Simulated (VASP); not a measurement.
# ZnNiC6N6 (Fm-3m) in VASP: notebook

Runs on ZnNiC6N6. Level: PBE. Tasks: single point, relaxation of cell and atoms.

Everything below comes from runs of VASP 6.6.1. Logs are shortened: lines on timing, memory, paths and dates and some standing lists are left out, and cuts for length are marked.

## (1) The cell of the first run

The structure is cubic, space group Fm-3m (No. 225). Conventional cell: a = 10.364 Å, b = 10.364 Å, c = 10.364 Å, α = 90.00°, β = 90.00°, γ = 90.00°. Within 2.8 Å of Zn (site symmetry m-3m) lie 6 N at 2.14 Å. Ni (site symmetry m-3m) has 6 C at 1.88 Å within 2.5 Å. C (site symmetry 4mm) has 1 N at 1.16 Å within 1.6 Å. N (site symmetry 4mm) has 1 C at 1.16 Å within 1.6 Å.

## (2) Single point, PBE

File INCAR:

```
SYSTEM = ZnNiC6N6
PREC = Accurate ; ENCUT = 520
EDIFF = 1E-6 ; ISMEAR = 0
SIGMA = 0.02 ; LREAL = .FALSE.
LASPH = .TRUE. ; NELM = 100
ALGO = Normal ; ISIF = 2
LWAVE = .FALSE. ; LCHARG = .FALSE.
GGA = PE ; NBANDS = 51
```

File KPOINTS:

```
regular mesh
0
G
  4 4 4
  0 0 0
```

File POSCAR:

```
ZnNiC6N6
1.0
    0.0000000000      5.1822160842      5.1822160842
    5.1822160842      0.0000000000      5.1822160842
    5.1822160842      5.1822160842      0.0000000000
Zn Ni C N
1 1 6 6
Direct
    0.5000000000      0.5000000000      0.5000000000
    0.0000000000      0.0000000000      0.0000000000
    0.8187452415      0.1812547585      0.1812547585
    0.1812547585      0.8187452415      0.1812547585
    0.1812547585      0.1812547585      0.8187452415
    0.1812547585      0.8187452415      0.8187452415
    0.8187452415      0.1812547585      0.8187452415
    0.8187452415      0.8187452415      0.1812547585
    0.7068278073      0.2931721927      0.2931721927
    0.2931721927      0.7068278073      0.2931721927
    0.2931721927      0.2931721927      0.7068278073
    0.2931721927      0.7068278073      0.7068278073
    0.7068278073      0.2931721927      0.7068278073
    0.7068278073      0.7068278073      0.2931721927
```

Potentials or basis: VASP PAW PBE potentials, release 64 (Zn, Ni, C, N).

Launch:

```console
$ cat potpaw_PBE.64/Zn/POTCAR potpaw_PBE.64/Ni/POTCAR potpaw_PBE.64/C/POTCAR potpaw_PBE.64/N/POTCAR > POTCAR
$ mpirun -np 1 vasp_std > vasp.out
```

OUTCAR:

```text
SYSTEM = ZnNiC6N6
   PREC = Accurate
   ENCUT = 520
   EDIFF = 1E-6
   ISMEAR = 0
   LREAL = .FALSE.
   LASPH = .TRUE.
   NELM = 100
   ISIF = 2
   GGA = PE

 ion  position               nearest neighbor table
   1  0.500  0.500  0.500-   9 2.14  10 2.14  11 2.14  12 2.14  13 2.14  14 2.14
   2  0.000  0.000  0.000-   3 1.88   4 1.88   5 1.88   6 1.88   7 1.88   8 1.88
   3  0.819  0.181  0.181-   9 1.16   2 1.88
   4  0.181  0.819  0.181-  10 1.16   2 1.88
   5  0.181  0.181  0.819-  11 1.16   2 1.88
   6  0.181  0.819  0.819-  12 1.16   2 1.88
   7  0.819  0.181  0.819-  13 1.16   2 1.88
   8  0.819  0.819  0.181-  14 1.16   2 1.88
   9  0.707  0.293  0.293-   3 1.16   1 2.14
  10  0.293  0.707  0.293-   4 1.16   1 2.14
  11  0.293  0.293  0.707-   5 1.16   1 2.14
  12  0.293  0.707  0.707-   6 1.16   1 2.14
  13  0.707  0.293  0.707-   7 1.16   1 2.14
  14  0.707  0.707  0.293-   8 1.16   1 2.14

  LATTYP: Found a face centered cubic cell.
 ALAT       =    10.3644321684

  Lattice vectors:

 A1 = (   0.0000000000,   5.1822160842,   5.1822160842)
 A2 = (   5.1822160842,   0.0000000000,   5.1822160842)
 A3 = (   5.1822160842,   5.1822160842,   0.0000000000)

Analysis of symmetry for initial positions (statically):
=====================================================================
 Subroutine PRICEL returns:
 Original cell was already a primitive cell.

 Routine SETGRP: Setting up the symmetry group for a
 face centered cubic supercell.

 Subroutine GETGRP returns: Found 48 space group operations
 (whereof 48 operations were pure point group operations)
 out of a pool of 48 trial point group operations.

The static configuration has the point symmetry O_h .

Analysis of symmetry for dynamics (positions and initial velocities):
=====================================================================
 Subroutine PRICEL returns:
 Original cell was already a primitive cell.

 Routine SETGRP: Setting up the symmetry group for a
 face centered cubic supercell.

 Subroutine GETGRP returns: Found 48 space group operations
 (whereof 48 operations were pure point group operations)
 out of a pool of 48 trial point group operations.

The dynamic configuration has the point symmetry O_h .

 Subroutine INISYM returns: Found 48 space group operations
 (whereof 48 operations are pure point group operations),
 and found     1 'primitive' translations

----------------------------------------------------------------------------------------

                                     Primitive cell

  volume of cell :     278.3406

  direct lattice vectors                    reciprocal lattice vectors
     0.000000000  5.182216084  5.182216084    -0.096483819  0.096483819  0.096483819
     5.182216084  0.000000000  5.182216084     0.096483819 -0.096483819  0.096483819
     5.182216084  5.182216084  0.000000000     0.096483819  0.096483819 -0.096483819

  length of vectors
     7.328760269  7.328760269  7.328760269     0.167114877  0.167114877  0.167114877

  position of ions in fractional coordinates (direct lattice)
     0.500000000  0.500000000  0.500000000
     0.000000000  0.000000000  0.000000000
     0.818745241  0.181254759  0.181254759
     0.181254759  0.818745241  0.181254759
     0.181254759  0.181254759  0.818745241
     0.181254759  0.818745241  0.818745241
     0.818745241  0.181254759  0.818745241
     0.818745241  0.818745241  0.181254759
     0.706827807  0.293172193  0.293172193
     0.293172193  0.706827807  0.293172193
     0.293172193  0.293172193  0.706827807
     0.293172193  0.706827807  0.706827807
     0.706827807  0.293172193  0.706827807
     0.706827807  0.706827807  0.293172193

  ion indices of the primitive-cell ions
   primitive index   ion index
                 1           1
                 2           2
                 3           3
                 4           4
                 5           5
                 6           6
                 7           7
                 8           8
                 9           9
                10          10
                11          11
                12          12
                13          13
                14          14

----------------------------------------------------------------------------------------

 KPOINTS: regular mesh

Automatic generation of k-mesh.
 Grid dimensions read from file:
 generate k-points for:    4    4    4

 Generating k-lattice:

  Cartesian coordinates                     Fractional coordinates (reciprocal lattice)
    -0.024120955  0.024120955  0.024120955     0.250000000  0.000000000  0.000000000
     0.024120955 -0.024120955  0.024120955     0.000000000  0.250000000  0.000000000
     0.024120955  0.024120955 -0.024120955     0.000000000  0.000000000  0.250000000

  Length of vectors
     0.041778719  0.041778719  0.041778719

  Shift w.r.t. Gamma in fractional coordinates (k-lattice)
     0.000000000  0.000000000  0.000000000

 Subroutine IBZKPT returns following result:
 ===========================================

 Found      8 irreducible k-points:

 Following reciprocal coordinates:
            Coordinates               Weight
  0.000000  0.000000  0.000000      1.000000
  0.250000  0.000000  0.000000      8.000000
  0.500000  0.000000  0.000000      4.000000
  0.250000  0.250000  0.000000      6.000000
  0.500000  0.250000  0.000000     24.000000
 -0.250000  0.250000  0.000000     12.000000
  0.500000  0.500000  0.000000      3.000000
 -0.250000  0.500000  0.250000      6.000000
   k-points           NKPTS =      8   k-points in BZ     NKDIM =      8   number of bands    NBANDS=     51
   number of dos      NEDOS =    301   number of ions     NIONS =     14
   total plane-waves  NPLWV = 175616
   dimension x,y,z NGX =    56 NGY =   56 NGZ =   56
   dimension x,y,z NGXF=   112 NGYF=  112 NGZF=  112
   ions per type =               1   1   6   6
   NGX,Y,Z   is equivalent  to a cutoff of  12.70, 12.70, 12.70 a.u.
   NGXF,Y,Z  is equivalent  to a cutoff of  25.41, 25.41, 25.41 a.u.
 SYSTEM =  ZnNiC6N6
   PREC   = accura    normal or accurate (medium, high low for compatibility)
   ISTART =      0    job   : 0-new  1-cont  2-samecut
   ICHARG =      2    charge: 1-file 2-atom 10-const
   ISPIN  =      1    spin polarized calculation?
   LNONCOLLINEAR =      F non collinear calculations
[... 23 lines left out ...]
     AMIX     =   0.40;   BMIX     =  1.00
     AMIX_MAG =   1.60;   BMIX_MAG =  1.00
  volume/ion in A,a.u.               =      19.88       134.17
  Fermi-wavevector in a.u.,A,eV,Ry     =   1.062072  2.007025 15.347322  1.127996
  Thomas-Fermi vector in A             =   2.197510
   LORBIT       =      0    0 simple, 1 ext, 2 COOP (PROOUT), +10 PAW based schemes
   GGA     = PE    functional components
   LHFCALC =     F    Hartree Fock is set to
   AEXX    =    0.0000 exact exchange contribution
   IVDW    =     0    specifies the selected vdW correction
   LEPSILON=     F    determine dielectric tensor
   LRPA    =     F    only Hartree local field effects (RPA)
 non-spin polarized calculation
 Gauss-broadening in eV      SIGMA  =   0.02
  energy-cutoff  :      520.00
  volume of cell :      278.34
 maximum number of plane-waves:      7583
 NGX is ok and might be reduce to    56

 number of electron      76.0000003 magnetization

 Free energy of the ion-electron system (eV)
  ---------------------------------------------------
  ext. energy  EPLUGINS =         0.00000000
  ---------------------------------------------------
  free energy    TOTEN  =      -105.78518820 eV

  energy without entropy =     -105.78518820  energy(sigma->0) =     -105.78518820

 E-fermi :  -3.5756     XC(G=0):  -6.8442

 val. band max:       -3.7311406825   @ k =   0.5000   0.0000   0.0000
 cond. band min:      -0.6076701159   @ k =   0.5000   0.5000   0.0000
 fundamental gap:      3.1234705666
 Fermi energy:        -3.5756252400

 k-point     1 :       0.0000    0.0000    0.0000
  band No.  band energies     occupation
      1     -19.3771      2.00000
      2     -19.1427      2.00000
      3     -19.1427      2.00000
      4     -19.1427      2.00000
      5     -19.0613      2.00000
      6     -19.0613      2.00000
[... 42 lines left out ...]
     49       3.8062      0.00000
     50       3.8062      0.00000

 k-point     2 :       0.2500    0.0000    0.0000
  band No.  band energies     occupation
      1     -19.3445      2.00000
      2     -19.1785      2.00000
      3     -19.1310      2.00000
      4     -19.1310      2.00000
      5     -19.0733      2.00000
      6     -19.0733      2.00000
[... 42 lines left out ...]
     49       3.7607      0.00000
     50       3.9707      0.00000

 k-point     3 :       0.5000    0.0000    0.0000
  band No.  band energies     occupation
      1     -19.2703      2.00000
      2     -19.2562      2.00000
      3     -19.1051      2.00000
      4     -19.1051      2.00000
      5     -19.0997      2.00000
      6     -19.0997      2.00000
[... 42 lines left out ...]
     49       4.1911      0.00000
     50       4.6628      0.00000

 k-point     4 :       0.2500    0.2500    0.0000
  band No.  band energies     occupation
      1     -19.3359      2.00000
      2     -19.1558      2.00000
      3     -19.1435      2.00000
      4     -19.1435      2.00000
      5     -19.0940      2.00000
      6     -19.0606      2.00000
[... 42 lines left out ...]
     49       3.8423      0.00000
     50       3.8685      0.00000

 k-point     5 :       0.5000    0.2500    0.0000
  band No.  band energies     occupation
      1     -19.2789      2.00000
      2     -19.2173      2.00000
      3     -19.1321      2.00000
      4     -19.1270      2.00000
      5     -19.1098      2.00000
      6     -19.0724      2.00000
[... 42 lines left out ...]
     49       3.9076      0.00000
     50       4.5196      0.00000

 k-point     6 :      -0.2500    0.2500    0.0000
  band No.  band energies     occupation
      1     -19.2978      2.00000
      2     -19.2096      2.00000
      3     -19.1443      2.00000
      4     -19.1052      2.00000
      5     -19.0996      2.00000
      6     -19.0795      2.00000
[... 42 lines left out ...]
     49       4.0223      0.00000
     50       4.2814      0.00000

 k-point     7 :       0.5000    0.5000    0.0000
  band No.  band energies     occupation
      1     -19.2761      2.00000
      2     -19.1682      2.00000
      3     -19.1460      2.00000
      4     -19.1443      2.00000
      5     -19.1443      2.00000
      6     -19.0600      2.00000
[... 42 lines left out ...]
     49       3.8791      0.00000
     50       4.3647      0.00000

 k-point     8 :      -0.2500    0.5000    0.2500
  band No.  band energies     occupation
      1     -19.2473      2.00000
      2     -19.2305      2.00000
      3     -19.1451      2.00000
      4     -19.1451      2.00000
      5     -19.0869      2.00000
      6     -19.0842      2.00000
[... 42 lines left out ...]
     49       3.5760      0.00000
     50       4.3639      0.00000
 [bands above 50 left out]

------------------------ aborting loop because EDIFF is reached ----------------------------------------

  FORCE on cell =-STRESS in cart. coord.  units (eV):
  Direction    XX          YY          ZZ          XY          YZ          ZX
  --------------------------------------------------------------------------------------
  -------------------------------------------------------------------------------------
  Total        0.8744430      0.8744430      0.8744430      0.0000000     -0.0000000      0.0000000
  in kB        5.0334474      5.0334474      5.0334474      0.0000000     -0.0000000      0.0000000
  external PRESSURE =       5.0334474 kB  Pullay stress =       0.0000000 kB

 VOLUME and BASIS-vectors are now :
 -----------------------------------------------------------------------------
  energy-cutoff  :      520.00
  volume of cell :      278.34
      direct lattice vectors                 reciprocal lattice vectors
     0.000000000  5.182216084  5.182216084    -0.096483819  0.096483819  0.096483819
     5.182216084  0.000000000  5.182216084     0.096483819 -0.096483819  0.096483819
     5.182216084  5.182216084  0.000000000     0.096483819  0.096483819 -0.096483819

 POSITION                                       TOTAL-FORCE (eV/Angst)
 -----------------------------------------------------------------------------------
      5.18222      5.18222      5.18222         0.000000     -0.000000      0.000000
      0.00000      0.00000      0.00000         0.000000      0.000000      0.000000
      1.87860      5.18222      5.18222        -0.467831      0.000000      0.000000
      5.18222      1.87860      5.18222         0.000000     -0.467831      0.000000
      5.18222      5.18222      1.87860         0.000000      0.000000     -0.467831
      8.48583      5.18222      5.18222         0.467831      0.000000      0.000000
      5.18222      8.48583      5.18222         0.000000      0.467831      0.000000
      5.18222      5.18222      8.48583         0.000000      0.000000      0.467831
      3.03856      5.18222      5.18222         0.432477      0.000000      0.000000
      5.18222      3.03856      5.18222         0.000000      0.432477      0.000000
      5.18222      5.18222      3.03856         0.000000      0.000000      0.432477
      7.32587      5.18222      5.18222        -0.432477      0.000000      0.000000
      5.18222      7.32587      5.18222         0.000000     -0.432477      0.000000
      5.18222      5.18222      7.32587         0.000000      0.000000     -0.432477
 -----------------------------------------------------------------------------------
    total drift:                               -0.000000      0.000000      0.000000

  FREE ENERGIE OF THE ION-ELECTRON SYSTEM (eV)
  ---------------------------------------------------
  free  energy   TOTEN  =      -105.7851882011 eV

  energy  without entropy=     -105.7851882011  energy(sigma->0) =     -105.78518820
```

It took 3.6 min on 1 thread of Intel Xeon Platinum 8488C (Sapphire Rapids), shared host; peak memory 0.46 GiB.

What came out:

```
Free energy            : -105.7852 eV
Pressure               : 0.5 GPa
Largest force          : 0.468 eV/Å
Band gap on the k mesh : 3.12 eV (least direct gap 3.26 eV)
```

Forces on the atoms (eV/Å):
```
Zn   0.000  0.000  0.000
Ni   0.000  0.000  0.000
C   -0.468  0.000  0.000
C    0.000 -0.468  0.000
C    0.000  0.000 -0.468
C    0.468  0.000  0.000
C    0.000  0.468  0.000
C    0.000  0.000  0.468
N    0.432  0.000  0.000
N    0.000  0.432  0.000
N    0.000  0.000  0.432
N   -0.432  0.000  0.000
N    0.000 -0.432  0.000
N    0.000  0.000 -0.432
```

Levels at points of the mesh, in eV from the valence-band top:
```tsv
k point	band 35	band 36	band 37	band 38	band 39	band 40	band 41	band 42
(0.00, 0.00, 0.00)	-0.66	-0.66	-0.60	-0.60	3.41	3.41	5.73	5.73
(0.50, 0.00, 0.00)	-0.89	-0.87	0.00	0.00	3.26	3.26	5.90	6.16
(0.50, 0.50, 0.00)	-0.66	-0.60	-0.54	-0.39	3.12	3.43	5.75	6.54
```

## (3) Relaxation of cell and atoms, PBE

This run uses another cell than the first one, of 19.80 Å³/atom.

File INCAR:

```
PREC = Accurate
ENCUT = 600
EDIFF = 1E-7
ISMEAR = 0
SIGMA = 0.02
LREAL = F
LASPH = T
NELM = 80
ALGO = Normal
ISIF = 3
LWAVE = F
LCHARG = F
GGA = PE
IBRION = 2
NSW = 100
EDIFFG = -0.01
```

File KPOINTS:

```
regular mesh
0
Gamma
  4 4 4
```

File POSCAR:

```
ZnNiC6N6
1.0
    0.0000000000      5.1748224085      5.1748224085
    5.1748224085      0.0000000000      5.1748224085
    5.1748224085      5.1748224085      0.0000000000
Zn Ni C N
1 1 6 6
Direct
    0.5000000000      0.5000000000      0.5000000000
    0.0000000000      0.0000000000      0.0000000000
    0.8186701527      0.1813298473      0.1813298473
    0.1813298473      0.8186701527      0.1813298473
    0.1813298473      0.1813298473      0.8186701527
    0.1813298473      0.8186701527      0.8186701527
    0.8186701527      0.1813298473      0.8186701527
    0.8186701527      0.8186701527      0.1813298473
    0.7066118888      0.2933881112      0.2933881112
    0.2933881112      0.7066118888      0.2933881112
    0.2933881112      0.2933881112      0.7066118888
    0.2933881112      0.7066118888      0.7066118888
    0.7066118888      0.2933881112      0.7066118888
    0.7066118888      0.7066118888      0.2933881112
```

Potentials or basis: VASP PAW PBE potentials, release 64 (Zn, Ni, C, N).

Launch:

```console
$ cat potpaw_PBE.64/Zn/POTCAR potpaw_PBE.64/Ni/POTCAR potpaw_PBE.64/C/POTCAR potpaw_PBE.64/N/POTCAR > POTCAR
$ mpirun -np 1 vasp_std > vasp.out
```

It took 17 min on 1 thread of Intel Xeon Platinum 8488C (Sapphire Rapids), shared host; peak memory 0.62 GiB.

Results (log left out):

| Quantity | Value |
| --- | --- |
| Free energy | -105.8092 eV |
| Relaxed volume | 19.86 Å³/atom |
| Relaxed cell | a = 7.326 Å, b = 7.326 Å, c = 7.326 Å, α = 60.00°, β = 60.00°, γ = 60.00° |
| Space group after relaxing (to 0.1 Å) | Fm-3m (No. 225) |
| Energy gained by relaxing | 0.3 meV/atom |
| Ionic steps | 12 |
| Pressure after relaxing | 0.0 GPa |
| Largest force after relaxing | 0.004 eV/Å |
| Band gap on the k mesh | 3.12 eV (least direct gap 3.27 eV) |

Forces in eV/Å, atoms in the order of the input:
```
Zn   0.000  0.000  0.000
Ni   0.000  0.000  0.000
C    0.001  0.000  0.000
C    0.000  0.001  0.000
C    0.000  0.000  0.001
C   -0.001  0.000  0.000
C    0.000 -0.001  0.000
C    0.000  0.000 -0.001
N   -0.004  0.000  0.000
N    0.000 -0.004  0.000
N    0.000  0.000 -0.004
N    0.004  0.000  0.000
N    0.000  0.004  0.000
N    0.000  0.000  0.004
```

The path:
```tsv
step	energy change (eV)	largest force (eV/Å)	pressure (GPa)	volume (Å³)
1	0.0000	0.4404	0.59	277.15
2	0.5414	4.3833	-4.96	280.08
3	-0.0044	0.0387	0.07	277.38
4	-0.0044	0.0245	0.09	277.37
5	-0.0044	0.0163	0.10	277.37
6	-0.0047	0.0163	0.04	277.74
7	-0.0046	0.0181	-0.10	278.62
8	-0.0047	0.0174	-0.03	278.13
9	-0.0047	0.0654	-0.08	278.11
10	-0.0048	0.0234	-0.04	278.13
11	-0.0048	0.0136	-0.02	278.09
12	-0.0048	0.0039	-0.01	278.06
```

Final structure:
```
Zn Ni C N
1.0
     0.00000    5.18047    5.18047
     5.18047    0.00000    5.18047
     5.18047    5.18047    0.00000
Zn Ni C N
1 1 6 6
Cartesian
  5.1805 5.1805 5.1805
  0.0000 0.0000 0.0000
  1.8756 5.1805 5.1805
  5.1805 1.8756 5.1805
  5.1805 5.1805 1.8756
  8.4853 5.1805 5.1805
  5.1805 8.4853 5.1805
  5.1805 5.1805 8.4853
  3.0390 5.1805 5.1805
  5.1805 3.0390 5.1805
  5.1805 5.1805 3.0390
  7.3220 5.1805 5.1805
  5.1805 7.3220 5.1805
  5.1805 5.1805 7.3220
```

Levels at points of the mesh, in eV from the valence-band top:
| k point | band 36 | band 37 | band 38 | band 39 | band 40 | band 41 |
| --- | --- | --- | --- | --- | --- | --- |
| (0.00, 0.00, 0.00) | -0.64 | -0.61 | -0.61 | 3.41 | 3.41 | 5.69 |
| (0.50, 0.00, 0.00) | -0.86 | 0.00 | 0.00 | 3.27 | 3.27 | 5.87 |
| (0.50, 0.50, 0.00) | -0.61 | -0.54 | -0.40 | 3.12 | 3.43 | 5.71 |

A k mesh can miss the band edges. Spin polarisation is off, so any magnetic state and its effect on volume and gap are missing.
